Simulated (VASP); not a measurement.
# Te2Pt in VASP: further runs

The runs below take Te2Pt through single point, with PBE+D3(BJ).

Everything below comes from runs of VASP 6.6.1. Logs are shortened: lines on timing, memory, paths and dates and some standing lists are left out, and cuts for length are marked.

## (1) The cell of the first run

The cell holds a slab with vacuum, 3 atoms: a = 3.894 Å, b = 3.894 Å, c = 32.000 Å, α = 90.00°, β = 90.00°, γ = 120.00°.

## (2) Single point, PBE+D3(BJ)

File INCAR:

```
SYSTEM = Te2Pt
PREC = Accurate ; ENCUT = 400
EDIFF = 1E-6 ; ISMEAR = 0
SIGMA = 0.02 ; LREAL = .FALSE.
LASPH = .TRUE. ; NELM = 120
ALGO = Normal ; ISIF = 2
LWAVE = .FALSE. ; LCHARG = .FALSE.
LDIPOL = .TRUE. ; IDIPOL = 3
DIPOL = 0.5 0.5 0.500 ; GGA = PE
IVDW = 12 ; NBANDS = 18
GGA_COMPAT = .FALSE. ; NELMDL = -8
```

File KPOINTS:

```
regular mesh
0
G
  9 9 1
  0 0 0
```

File POSCAR:

```
Te2Pt
1.0
    3.8940000000      0.0000000000      0.0000000000
   -1.9470000000      3.3723029223      0.0000000000
    0.0000000000      0.0000000000     32.0000000000
Pt Te
1 2
Direct
    0.0000000000      0.0000000000      0.5000000000
    0.3333333333      0.6666666667      0.5474375000
    0.6666666667      0.3333333333      0.4525625000
```

Potentials or basis: VASP PAW PBE potentials, release 64 (Pt, Te).

On the command line:

```
cat potpaw_PBE.64/Pt/POTCAR potpaw_PBE.64/Te/POTCAR > POTCAR
mpirun -np 1 vasp_std > vasp.out
```

OUTCAR:

```text
SYSTEM = Te2Pt
   PREC = Accurate
   ENCUT = 400
   EDIFF = 1E-6
   ISMEAR = 0
   LREAL = .FALSE.
   LASPH = .TRUE.
   NELM = 120
   ISIF = 2
   GGA = PE
   IVDW = 12
   NELMDL = -8
 IVDW          = 12

 ion  position               nearest neighbor table
   1  0.000  0.000  0.500-   2 2.71   3 2.71   2 2.71   3 2.71   3 2.71   2 2.71
   2  0.333  0.667  0.547-   1 2.71   1 2.71   1 2.71
   3  0.667  0.333  0.453-   1 2.71   1 2.71   1 2.71

  LATTYP: Found a hexagonal cell.
 ALAT       =     3.8940000000
 C/A-ratio  =     8.2177709296

  Lattice vectors:

 A1 = (   3.8940000000,   0.0000000000,   0.0000000000)
 A2 = (  -1.9470000000,   3.3723029223,   0.0000000000)
 A3 = (   0.0000000000,   0.0000000000,  32.0000000000)

Analysis of symmetry for initial positions (statically):
=====================================================================
 Subroutine PRICEL returns:
 Original cell was already a primitive cell.

 Routine SETGRP: Setting up the symmetry group for a
 hexagonal supercell.

 Subroutine GETGRP returns: Found 12 space group operations
 (whereof 12 operations were pure point group operations)
 out of a pool of 24 trial point group operations.

The static configuration has the point symmetry D_3d.

Analysis of symmetry for dynamics (positions and initial velocities):
=====================================================================
 Subroutine PRICEL returns:
 Original cell was already a primitive cell.

 Routine SETGRP: Setting up the symmetry group for a
 hexagonal supercell.

 Subroutine GETGRP returns: Found 12 space group operations
 (whereof 12 operations were pure point group operations)
 out of a pool of 24 trial point group operations.

The dynamic configuration has the point symmetry D_3d.

 Subroutine INISYM returns: Found 12 space group operations
 (whereof 12 operations are pure point group operations),
 and found     1 'primitive' translations

----------------------------------------------------------------------------------------

                                     Primitive cell

  volume of cell :     420.2159

  direct lattice vectors                    reciprocal lattice vectors
     3.894000000  0.000000000  0.000000000     0.256805342  0.148266633  0.000000000
    -1.947000000  3.372302922  0.000000000     0.000000000  0.296533266  0.000000000
     0.000000000  0.000000000 32.000000000     0.000000000  0.000000000  0.031250000

  length of vectors
     3.894000000  3.894000000 32.000000000     0.296533266  0.296533266  0.031250000

  position of ions in fractional coordinates (direct lattice)
[... 78 lines left out ...]
   PSTRESS=    0.0 pullay stress
   NELECT =      22.0000    total number of electrons
   NUPDOWN=      -1.0000    fix difference up-down
   EMIN   =  10.00;   EMAX   =-10.00  energy-range for DOS
   EFERMI =   0.00;   METHOD = LEGACY
   ISMEAR =     0;   SIGMA  =   0.02  broadening in eV -4-tet -1-fermi 0-gaus
   EFERMI_NEDOS =   21; number of points for ismear=-14 and -15
   IALGO  =     38    algorithm
   IMIX   =      4    mixing-type and parameters
     AMIX     =   0.40;   BMIX     =  1.00
     AMIX_MAG =   1.60;   BMIX_MAG =  1.00
  volume/ion in A,a.u.               =     140.07       945.25
  Fermi-wavevector in a.u.,A,eV,Ry     =   0.612432  1.157330  5.103186  0.375074
  Thomas-Fermi vector in A             =   1.668718
   LORBIT       =      0    0 simple, 1 ext, 2 COOP (PROOUT), +10 PAW based schemes
   GGA     = PE    functional components
   LHFCALC =     F    Hartree Fock is set to
   AEXX    =    0.0000 exact exchange contribution
   IVDW    =    12    specifies the selected vdW correction
   LEPSILON=     F    determine dielectric tensor
   LRPA    =     F    only Hartree local field effects (RPA)
 non-spin polarized calculation
 Gauss-broadening in eV      SIGMA  =   0.02
  energy-cutoff  :      400.00
  volume of cell :      420.22
 maximum number of plane-waves:      7669
 NGX is ok and might be reduce to    28
   NGX = 13   NGY = 13   NGZ =105

 dipolmoment           0.000000      0.000000      0.000000 electrons x Angstroem

 number of electron      21.9999998 magnetization

 dipolmoment           0.000000      0.000000     -0.000000 electrons x Angstroem

 Free energy of the ion-electron system (eV)
  ---------------------------------------------------
  ext. energy  EPLUGINS =         0.00000000
  ---------------------------------------------------
  free energy    TOTEN  =       -13.37486831 eV

  energy without entropy =      -13.37486831  energy(sigma->0) =      -13.37486831

 E-fermi :  -1.9921     XC(G=0):  -2.3214

 val. band max:       -2.1002912596   @ k =   0.0000   0.0000   0.0000
 cond. band min:      -1.9032249895   @ k =   0.2222   0.2222   0.0000
 fundamental gap:      0.1970662701
 Fermi energy:        -1.9921195286

 k-point     1 :       0.0000    0.0000    0.0000
  band No.  band energies     occupation
      1     -15.1533      2.00000
      2     -13.5616      2.00000
      3      -7.6811      2.00000
      4      -7.1626      2.00000
      5      -7.1626      2.00000
      6      -5.6685      2.00000
[... 229 lines left out ...]
      5      -7.3224      2.00000
      6      -6.0646      2.00000
[... 10 lines left out ...]
     17       4.6401      0.00000
     18       5.5363      0.00000

------------------------ aborting loop because EDIFF is reached ----------------------------------------

 vacuum level on the upper side and lower side of the slab       (xc-potential included)        -0.111        -0.111

 Edisp (eV)   -1.06014

 E8    (eV) :    -0.5172

  FORCE on cell =-STRESS in cart. coord.  units (eV):
  Direction    XX          YY          ZZ          XY          YZ          ZX
  --------------------------------------------------------------------------------------
  -------------------------------------------------------------------------------------
  Total      -0.11243    -0.11243    -2.18368     0.00000     0.00000     0.00000
  in kB      -0.42867    -0.42867    -8.32582     0.00000     0.00000     0.00000
  external pressure =       -3.06 kB  Pullay stress =        0.00 kB

 VOLUME and BASIS-vectors are now :
 -----------------------------------------------------------------------------
  energy-cutoff  :      400.00
  volume of cell :      420.22
      direct lattice vectors                 reciprocal lattice vectors
     3.894000000  0.000000000  0.000000000     0.256805342  0.148266633  0.000000000
    -1.947000000  3.372302922  0.000000000     0.000000000  0.296533266  0.000000000
     0.000000000  0.000000000 32.000000000     0.000000000  0.000000000  0.031250000

 POSITION                                       TOTAL-FORCE (eV/Angst)
 -----------------------------------------------------------------------------------
      0.00000      0.00000     16.00000         0.000000      0.000000      0.000000
     -0.00000      2.24820     17.51800         0.000000      0.000000     -0.711962
      1.94700      1.12410     14.48200        -0.000000      0.000000      0.711962
 -----------------------------------------------------------------------------------
    total drift:                               -0.000000     -0.000000     -0.000000

  FREE ENERGIE OF THE ION-ELECTRON SYSTEM (eV)
  ---------------------------------------------------
  free  energy   TOTEN  =       -14.4350088555 eV

  energy  without entropy=      -14.4350088555  energy(sigma->0) =      -14.43500886

 vacuum level on the upper side and lower side of the slab         2.187         2.187
```

It took 2 min on 1 thread of Intel Xeon 8481C, shared host; peak memory 0.44 GiB.

Results:

* Free energy: -14.4350 eV
* Largest force: 0.712 eV/Å
* Band gap on the k mesh: 0.20 eV (least direct gap 0.93 eV)
* Dispersion energy per atom: -0.353 eV

Forces in eV/Å, atoms in the order of the input:
```
Pt   0.000  0.000  0.000
Te   0.000  0.000 -0.712
Te   0.000  0.000  0.712
```

Levels at points of the mesh, in eV from the valence-band top:
```tsv
k point	band 9	band 10	band 11	band 12	band 13	band 14
(0.00, 0.00, 0.00)	-1.36	0.00	0.00	2.12	2.12	3.41
```

Caveat: spin-orbit coupling is left out, which moves the levels of the heavy elements.

## (3) Single point, PBE+D3(BJ)

This run uses another cell than the first one.

File INCAR:

```
ALGO = Normal ; DIPOL = 0.5 0.5 0.500
EDIFF = 1E-6 ; ENCUT = 400
GGA = PE ; GGA_COMPAT = False
IDIPOL = 3 ; ISIF = 2
ISMEAR = 0 ; IVDW = 12
LASPH = True ; LCHARG = False
LDIPOL = True ; LREAL = False
LWAVE = False ; NBANDS = 18
NELM = 120 ; NELMDL = -8
PREC = Accurate ; SIGMA = 0.02
```

File KPOINTS:

```
k-points
0
Gamma
  9 9 1
```

File POSCAR:

```
Te2Pt
1.0
    3.9730000000      0.0000000000      0.0000000000
   -1.9865000000      3.4407189292      0.0000000000
    0.0000000000      0.0000000000     32.0000000000
Pt Te
1 2
Direct
    0.0000000000      0.0000000000      0.5000000000
    0.3333333333      0.6666666667      0.5462968750
    0.6666666667      0.3333333333      0.4537031250
```

Potentials or basis: VASP PAW PBE potentials, release 64 (Pt, Te).

On the command line:

```
cat potpaw_PBE.64/Pt/POTCAR potpaw_PBE.64/Te/POTCAR > POTCAR
mpirun -np 1 vasp_std > vasp.out
```

OUTCAR:

```text
EDIFF = 1E-6
   ENCUT = 400
   GGA = PE
   ISIF = 2
   ISMEAR = 0
   IVDW = 12
   LASPH = True
   LREAL = False
   NELM = 120
   NELMDL = -8
   PREC = Accurate
 IVDW          = 12

 ion  position               nearest neighbor table
   1  0.000  0.000  0.500-   2 2.73   3 2.73   2 2.73   3 2.73   3 2.73   2 2.73
   2  0.333  0.667  0.546-   1 2.73   1 2.73   1 2.73
   3  0.667  0.333  0.454-   1 2.73   1 2.73   1 2.73

  LATTYP: Found a hexagonal cell.
 ALAT       =     3.9730000000
 C/A-ratio  =     8.0543669771

  Lattice vectors:

 A1 = (   3.9730000000,   0.0000000000,   0.0000000000)
 A2 = (  -1.9865000000,   3.4407189292,   0.0000000000)
 A3 = (   0.0000000000,   0.0000000000,  32.0000000000)

Analysis of symmetry for initial positions (statically):
=====================================================================
 Subroutine PRICEL returns:
 Original cell was already a primitive cell.

 Routine SETGRP: Setting up the symmetry group for a
 hexagonal supercell.

 Subroutine GETGRP returns: Found 12 space group operations
 (whereof 12 operations were pure point group operations)
 out of a pool of 24 trial point group operations.

The static configuration has the point symmetry D_3d.

Analysis of symmetry for dynamics (positions and initial velocities):
=====================================================================
 Subroutine PRICEL returns:
 Original cell was already a primitive cell.

 Routine SETGRP: Setting up the symmetry group for a
 hexagonal supercell.

 Subroutine GETGRP returns: Found 12 space group operations
 (whereof 12 operations were pure point group operations)
 out of a pool of 24 trial point group operations.

The dynamic configuration has the point symmetry D_3d.

 Subroutine INISYM returns: Found 12 space group operations
 (whereof 12 operations are pure point group operations),
 and found     1 'primitive' translations

[... 108 lines left out ...]
   GGA     = PE    functional components
   LHFCALC =     F    Hartree Fock is set to
   AEXX    =    0.0000 exact exchange contribution
   IVDW    =    12    specifies the selected vdW correction
   LEPSILON=     F    determine dielectric tensor
   LRPA    =     F    only Hartree local field effects (RPA)
 non-spin polarized calculation
 Gauss-broadening in eV      SIGMA  =   0.02
  energy-cutoff  :      400.00
  volume of cell :      437.44
 maximum number of plane-waves:      8037
 NGX is ok and might be reduce to    28
   NGX = 13   NGY = 13   NGZ =105

 number of electron      21.9999997 magnetization

 dipolmoment           0.000000      0.000000     -0.000000 electrons x Angstroem

 Free energy of the ion-electron system (eV)
  ---------------------------------------------------
  ext. energy  EPLUGINS =         0.00000000
  ---------------------------------------------------
  free energy    TOTEN  =       -13.43109037 eV

  energy without entropy =      -13.43109037  energy(sigma->0) =      -13.43109037

 E-fermi :  -2.2500     XC(G=0):  -2.2609

 val. band max:       -2.3919905397   @ k =   0.0000   0.0000   0.0000
 cond. band min:      -1.9424441627   @ k =   0.2222   0.2222   0.0000
 fundamental gap:      0.4495463770
 Fermi energy:        -2.2500361504

 k-point     1 :       0.0000    0.0000    0.0000
  band No.  band energies     occupation
      1     -15.1408      2.00000
      2     -13.5077      2.00000
      3      -7.6008      2.00000
      4      -7.2681      2.00000
      5      -7.2681      2.00000
      6      -5.7181      2.00000
[... 229 lines left out ...]
      5      -7.3097      2.00000
      6      -6.1120      2.00000
[... 10 lines left out ...]
     17       4.5474      0.00000
     18       5.1237      0.00000

------------------------ aborting loop because EDIFF is reached ----------------------------------------

 vacuum level on the upper side and lower side of the slab       (xc-potential included)        -0.077        -0.077

 Edisp (eV)   -1.02397

 E8    (eV) :    -0.5000

  FORCE on cell =-STRESS in cart. coord.  units (eV):
  Direction    XX          YY          ZZ          XY          YZ          ZX
  --------------------------------------------------------------------------------------
  -------------------------------------------------------------------------------------
  Total      -1.59613    -1.59613    -2.26489     0.00000     0.00000     0.00000
  in kB      -5.84604    -5.84604    -8.29544     0.00000     0.00000     0.00000
  external pressure =       -6.66 kB  Pullay stress =        0.00 kB

 VOLUME and BASIS-vectors are now :
 -----------------------------------------------------------------------------
  energy-cutoff  :      400.00
  volume of cell :      437.44
      direct lattice vectors                 reciprocal lattice vectors
     3.973000000  0.000000000  0.000000000     0.251698968  0.145318467  0.000000000
    -1.986500000  3.440718929  0.000000000     0.000000000  0.290636934  0.000000000
     0.000000000  0.000000000 32.000000000     0.000000000  0.000000000  0.031250000

 POSITION                                       TOTAL-FORCE (eV/Angst)
 -----------------------------------------------------------------------------------
      0.00000      0.00000     16.00000         0.000000      0.000000      0.000000
     -0.00000      2.29381     17.48150         0.000000     -0.000000     -0.757633
      1.98650      1.14691     14.51850        -0.000000      0.000000      0.757633
 -----------------------------------------------------------------------------------
    total drift:                                0.000000     -0.000000      0.000000

  FREE ENERGIE OF THE ION-ELECTRON SYSTEM (eV)
  ---------------------------------------------------
  free  energy   TOTEN  =       -14.4550568390 eV

  energy  without entropy=      -14.4550568390  energy(sigma->0) =      -14.45505684

 vacuum level on the upper side and lower side of the slab         2.109         2.109
```

OSZICAR:

```text
N       E                     dE             d eps       ncg     rms          rms(c)
DAV:   1     0.150471889737E+03    0.15047E+03   -0.55935E+03   432   0.676E+02
DAV:   2     0.434036850050E+01   -0.14613E+03   -0.13713E+03   744   0.128E+02
DAV:   3    -0.136391032966E+02   -0.17979E+02   -0.17818E+02   558   0.566E+01
[... 17 lines left out ...]
DAV:  21    -0.134310735891E+02   -0.14449E-04   -0.44666E-07   434   0.394E-03    0.210E-03
DAV:  22    -0.134310851554E+02   -0.11566E-04   -0.36523E-07   428   0.160E-03    0.187E-03
DAV:  23    -0.134310882654E+02   -0.31100E-05   -0.75970E-08   450   0.183E-03    0.110E-03
DAV:  24    -0.134310899654E+02   -0.17001E-05   -0.44635E-08   434   0.106E-03    0.406E-04
DAV:  25    -0.134310903695E+02   -0.40407E-06   -0.45949E-09   464   0.350E-04
   1 F= -.14455057E+02 E0= -.14455057E+02  d E =-.368361E-25
```

Run time: 2.2 min. Hardware: 1 thread of Intel Xeon 8481C, shared host; peak memory 0.45 GiB.

Results:

```yaml
Free_energy: -14.4551 eV
Largest_force: 0.758 eV/Å
Band_gap_on_the_k_mesh: 0.45 eV (least direct gap 1.06 eV)
Dispersion_energy_per_atom: -0.341 eV
```

Forces on the atoms (eV/Å):
```
Pt   0.000  0.000  0.000
Te   0.000  0.000 -0.758
Te   0.000  0.000  0.758
```

Caveat: spin-orbit coupling is left out, which moves the levels of the heavy elements.

## (4) Single point, PBE+D3(BJ)

This run uses another cell than the first one.

File INCAR:

```
SYSTEM = Te2Pt
PREC     = Accurate       ! precision mode
ENCUT    = 400            ! plane-wave cutoff, eV
EDIFF    = 1E-6           ! SCF threshold, eV
ISMEAR   = 0              ! smearing method
SIGMA    = 0.02           ! smearing width, eV
LREAL    = .FALSE.        ! projectors in reciprocal space
LASPH    = .TRUE.         ! aspherical terms in the spheres
NELM     = 120            ! most SCF steps
ALGO     = Normal         ! electronic algorithm
ISIF     = 2              ! what is computed and relaxed
LWAVE    = .FALSE.        ! write WAVECAR
LCHARG   = .TRUE.         ! write CHGCAR
LDIPOL   = .TRUE.       
IDIPOL   = 3            
DIPOL    = 0.5 0.5 0.500
GGA      = PE             ! functional
IVDW     = 12             ! dispersion correction
LELF     = .TRUE.         ! ELF
LVHAR    = .TRUE.       
LVACPOTAV= .TRUE.       
NBANDS   = 18             ! bands
GGA_COMPAT= .FALSE.      
NELMDL   = -8
```

File KPOINTS:

```
regular mesh
0
G
  9 9 1
  0 0 0
```

File POSCAR:

```
Te2Pt
1.0
    3.8140000000      0.0000000000      0.0000000000
   -1.9070000000      3.3030208900      0.0000000000
    0.0000000000      0.0000000000     32.0000000000
Pt Te
1 2
Direct
    0.0000000000      0.0000000000      0.5000000000
    0.3333333333      0.6666666667      0.5451562500
    0.6666666667      0.3333333333      0.4548437500
```

On the command line:

```
cat potpaw_PBE.64/Pt/POTCAR potpaw_PBE.64/Te/POTCAR > POTCAR
mpirun -np 1 vasp_std > vasp.out
```

It took 1.9 min on 1 thread of Intel Xeon 8481C, shared host; peak memory 0.44 GiB.

It converged, with:

```yaml
Free_energy: -14.3644 eV
Largest_force: 0.613 eV/Å
Band_gap_on_the_k_mesh: 0.25 eV (least direct gap 1.11 eV)
Dispersion_energy_per_atom: -0.373 eV
Ionisation_potential_of_the_upper_face: 4.31 eV
```

Forces on the atoms (eV/Å):
```
Pt   0.000  0.000  0.000
Te   0.000  0.000  0.613
Te   0.000  0.000 -0.613
```

Levels at points of the mesh, in eV from the valence-band top:
```csv
k point,band 7,band 8,band 9,band 10,band 11,band 12,band 13,band 14,band 15,band 16
"(0.00, 0.00, 0.00)",-4.03,-2.61,-1.39,0.00,0.00,2.44,2.44,3.49,3.77,4.31
```

Caveat: spin-orbit coupling is left out, which moves the levels of the heavy elements.

## (5) Overview

| cell | gap on the mesh (eV) | largest force (eV/Å) |
| --- | --- | --- |
| a = 3.894, b = 3.894, c = 32.000 Å, angles 90.0, 90.0, 120.0°, 3 atoms, atomic positions A | 0.20 | 0.71 |
| a = 3.973, b = 3.973, c = 32.000 Å, angles 90.0, 90.0, 120.0°, 3 atoms, atomic positions B | 0.45 | 0.76 |
| a = 3.814, b = 3.814, c = 32.000 Å, angles 90.0, 90.0, 120.0°, 3 atoms, atomic positions C | 0.25 | 0.61 |

Alike in all rows: task single point; level PBE+D3(BJ); potentials or basis VASP PAW PBE potentials, release 64 (Pt, Te); no spin polarisation; k mesh 9 × 9 × 1; cutoff (eV) 400; smearing gaussian 0.02 eV.

Caveats: spin-orbit coupling is left out, which moves the levels of the heavy elements.

Total energies depend on the potentials used, so only differences within one code and one set of settings carry meaning.
